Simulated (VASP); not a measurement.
# AgH12O6F in VASP: further runs, part 2 of 2

VASP 6.6.1.

### Step 3. Single point, PBE+D3(BJ)

INCAR

```
SYSTEM = AgH12O6F
  PREC = Accurate
  ENCUT = 520
  EDIFF = 1E-6
  ISMEAR = -1
  SIGMA = 0.02
  LREAL = .False.
  LASPH = .True.
  NELM = 120
  ALGO = Normal
  ISIF = 2
  LWAVE = .False.
  LCHARG = .True.
  GGA = PE
  IVDW = 12
  LELF = .True.
  LVHAR = .True.
  NBANDS = 49
  GGA_COMPAT = .False.
```

KPOINTS

```
Automatic mesh
0
Gamma
  1 1 1
  0 0 0
```

POSCAR

```
AgH12O6F
1.0
    6.2692210000      0.0000000000      0.0000000000
    0.0000000000      6.2692210000      0.0000000000
    0.0000000000      0.0000000000      6.2692210000
O H Ag F
6 12 1 1
Direct
    0.5113553981      0.3399943948      0.3108520181
    0.3639527144      0.2052248597      0.7267091079
    0.3276962162      0.7252575719      0.2968470883
    0.9903941814      1.1875957156      0.3379367229
    0.0449178614      1.0046064734      0.8497227965
    0.7148735066      0.7641938289      0.5756377068
    0.6564930475      0.3662496505      0.3793613273
    0.5493665002      0.3187317850      0.1674689726
    0.3116495654      0.0697694339      0.7903852807
    0.3863956941      0.1821597931      0.5688266533
    0.2469525321      0.7062280944      0.4313295065
    0.4422080510      0.6140794845      0.2895256045
    1.1274447017      1.2272019123      0.3426582027
    0.9460665049      1.2271221576      0.2016837499
    0.0042270005      0.8901105895      0.9495916638
   -0.0734222003      1.0032346922      0.7520551596
    0.6061837667      0.7981055382      0.6896072096
    0.6378304418      0.7741950714      0.4447921042
    0.0963437084      0.3925368080      0.9118836296
    0.7737324940      0.4546338373      0.0482994618
```

Potentials or basis: VASP PAW PBE potentials, release 64 (O, H, Ag, F).

On the command line:

```console
$ cat potpaw_PBE.64/O/POTCAR potpaw_PBE.64/H/POTCAR potpaw_PBE.64/Ag/POTCAR potpaw_PBE.64/F/POTCAR > POTCAR
$ mpirun -np 1 vasp_gam > vasp.out
```

Run time: 56 s. Hardware: 1 thread of Intel Xeon 8481C, shared host; peak memory 0.31 GiB.

The run converged. Its results:

| Quantity | Value |
| --- | --- |
| Free energy | -92.5436 eV |
| Pressure | 0.7 GPa |
| Largest force | 5.113 eV/Å |
| Dispersion energy per atom | -0.040 eV |

Forces in eV/Å, atoms in the order of the input:
```
O    0.571  0.236  3.413
O    0.596 -0.190 -0.618
O   -0.019  0.381  0.236
O   -3.761 -2.150  2.245
O   -0.197 -1.218  1.292
O   -0.178  0.340  2.412
H   -1.468 -0.377 -0.771
H    0.936 -0.145 -2.141
H   -0.097  0.546 -0.694
H   -0.093  0.430  1.186
H    0.529 -0.178 -0.829
H   -1.101 -0.194  0.284
H    4.916  1.342  0.416
H   -1.319  0.805 -2.231
H    0.302  0.201  0.098
H   -0.511 -0.061 -1.090
H    1.030 -0.544 -1.212
H   -0.668  0.376 -0.912
Ag  -0.628  0.363 -0.366
F    1.160  0.038 -0.716
```

Stress tensor (GPa, compression positive):
```
 1.20  1.45  1.56
 1.45 -0.08 -1.46
 1.56 -1.46  0.88
```

Levels at points of the mesh, in eV from the Fermi level:
| k point | band 31 | band 32 | band 33 | band 34 | band 35 | band 36 |
| --- | --- | --- | --- | --- | --- | --- |
| (0.00, 0.00, 0.00) | -0.93 | -0.78 | -0.51 | 2.26 | 5.33 | 5.87 |

Caveat: the k points lie up to 1.00 Å⁻¹ apart, too coarse for converged energies, forces and pressures; the atoms stand as in a frame of molecular dynamics.

### Step 4. Single point, PBE+D3(BJ)

INCAR

```
SYSTEM = AgH12O6F
PREC = Accurate
ENCUT = 520
EDIFF = 1E-6
ISMEAR = -1
SIGMA = 0.02
LREAL = .FALSE.
LASPH = .TRUE.
NELM = 120
ALGO = Normal
ISIF = 2
LWAVE = .FALSE.
LCHARG = .FALSE.
GGA = PE
IVDW = 12
NBANDS = 49
GGA_COMPAT = .FALSE.
```

KPOINTS

```
regular mesh
0
G
  1 1 1
  0 0 0
```

POSCAR

```
AgH12O6F
1.0
    6.2692210000      0.0000000000      0.0000000000
    0.0000000000      6.2692210000      0.0000000000
    0.0000000000      0.0000000000      6.2692210000
O H Ag F
6 12 1 1
Direct
    0.5402106578      0.2761108597      0.3257980537
    0.3477944070      0.2420077391      0.7005655089
    0.3491661883      0.8495792380      0.3759318742
    0.9487303127      1.1269821243      0.4208178337
    0.1531131220      0.9252824234      0.8761056597
    0.7744821885      0.7293091119      0.6819826578
    0.6756022798      0.2373979159      0.3780054970
    0.5463198697      0.3361980699      0.1798469060
    0.3974337481      0.1178296315      0.7689631615
    0.4062067680      0.2374936216      0.5524450326
    0.3343318093      0.7318931650      0.4736633148
    0.4570424300      0.8053313163      0.2747231275
    1.0628274231      1.0714409334      0.5091860695
    0.9951156611      1.2168018961      0.3099268633
    0.1584726396      0.8231006691      0.9867573659
    0.0126810014      0.8808271394      0.8438528487
    0.6909311380      0.6332365696      0.7636195948
    0.7114919063      0.7750245206      0.5480744737
    0.0789890801      0.3958705555      0.8364675611
    0.8991866773      0.4680007293      0.0972688632
```

Potentials or basis: VASP PAW PBE potentials, release 64 (O, H, Ag, F).

On the command line:

```console
$ cat potpaw_PBE.64/O/POTCAR potpaw_PBE.64/H/POTCAR potpaw_PBE.64/Ag/POTCAR potpaw_PBE.64/F/POTCAR > POTCAR
$ mpirun -np 1 vasp_gam > vasp.out
```

OUTCAR:

```text
SYSTEM = AgH12O6F
   PREC = Accurate
   ENCUT = 520
   EDIFF = 1E-6
   ISMEAR = -1
   LREAL = .FALSE.
   LASPH = .TRUE.
   NELM = 120
   ISIF = 2
   GGA = PE
   IVDW = 12
 IVDW          = 12

 ion  position               nearest neighbor table
   1  0.540  0.276  0.326-   7 0.94   8 0.99
   2  0.348  0.242  0.701-   9 0.94  10 1.00  19 2.12
   3  0.349  0.850  0.376-  11 0.96  12 0.97
   4  0.949  0.127  0.421-  14 0.94  13 0.97
   5  0.153  0.925  0.876-  15 0.94  16 0.95
   6  0.774  0.729  0.682-  17 0.95  18 0.97
[... 276 lines left out ...]
  Total       5.47115     2.01714     1.43104     0.64913    -2.18655    -0.53132
  in kB      35.57528    13.11615     9.30510     4.22087   -14.21769    -3.45483
  external pressure =       19.33 kB  Pullay stress =        0.00 kB

 VOLUME and BASIS-vectors are now :
 -----------------------------------------------------------------------------
  energy-cutoff  :      520.00
  volume of cell :      246.40
      direct lattice vectors                 reciprocal lattice vectors
     6.269221000  0.000000000  0.000000000     0.159509451  0.000000000  0.000000000
     0.000000000  6.269221000  0.000000000     0.000000000  0.159509451  0.000000000
     0.000000000  0.000000000  6.269221000     0.000000000  0.000000000  0.159509451

 POSITION                                       TOTAL-FORCE (eV/Angst)
 -----------------------------------------------------------------------------------
      3.38670      1.73100      2.04250        -2.375864      0.934013     -1.145546
      2.18040      1.51720      4.39200         0.399807      1.481696     -1.334929
      2.18900      5.32620      2.35680         0.013293      0.227039      0.005123
      5.94780      0.79608      2.63820        -1.565120     -1.146190      1.599058
      0.95990      5.80080      5.49250         0.760651      0.493551     -0.235377
      4.85540      4.57220      4.27550         1.434292      1.073844     -0.163593
[... 12 lines left out ...]
      0.49520      2.48180      5.24400         0.265895     -0.282632      0.219336
      5.63720      2.93400      0.60980        -0.388656      0.164617      0.094473
 -----------------------------------------------------------------------------------
    total drift:                                0.001752      0.000495     -0.000734

  FREE ENERGIE OF THE ION-ELECTRON SYSTEM (eV)
  ---------------------------------------------------
  free  energy   TOTEN  =       -93.1085709102 eV

  energy  without entropy=      -93.1085709102  energy(sigma->0) =      -93.10857091
```

It took 24 s on 1 thread of Intel Xeon 8481C, shared host; peak memory 0.32 GiB.

Results:

```yaml
Free_energy: -93.1086 eV
Pressure: 1.9 GPa
Largest_force: 2.798 eV/Å
Dispersion_energy_per_atom: -0.041 eV
```

Forces in eV/Å, atoms in the order of the input:
```
O   -2.376  0.934 -1.146
O    0.400  1.482 -1.335
O    0.013  0.227  0.005
O   -1.565 -1.146  1.599
O    0.761  0.494 -0.235
O    1.434  1.074 -0.164
H    2.153 -0.367  0.080
H    0.558 -0.425  1.138
H    0.011 -1.408  0.833
H   -0.205  0.417 -0.165
H   -0.181 -0.461  0.210
H    0.164 -0.034 -0.167
H    0.345  0.193 -0.440
H    1.048  1.134 -1.343
H    1.142 -1.068  2.085
H   -2.258  0.087 -1.649
H   -1.001 -0.722  0.218
H   -0.320 -0.292  0.161
Ag   0.266 -0.283  0.219
F   -0.389  0.165  0.094
```

Caveat: the k points lie up to 1.00 Å⁻¹ apart, too coarse for converged energies, forces and pressures; the atoms stand as in a frame of molecular dynamics.

### Step 5. The runs side by side

```tsv
cell	pressure (GPa)	largest force (eV/Å)
as given, atomic positions A	-1.3	4.23
as given, atomic positions B	0.7	5.11
as given, atomic positions C	1.9	2.80
```

Alike in all rows: task single point; level PBE+D3(BJ); potentials or basis VASP PAW PBE potentials, release 64 (O, H, Ag, F); no spin polarisation; k mesh 1 × 1 × 1; cutoff (eV) 520; smearing fermi-dirac 0.02 eV.

Caveats: all runs use coarse meshes; the atoms stand as in a frame of molecular dynamics (at least some runs).

Total energies depend on the potentials used, so only differences within one code and one set of settings carry meaning.
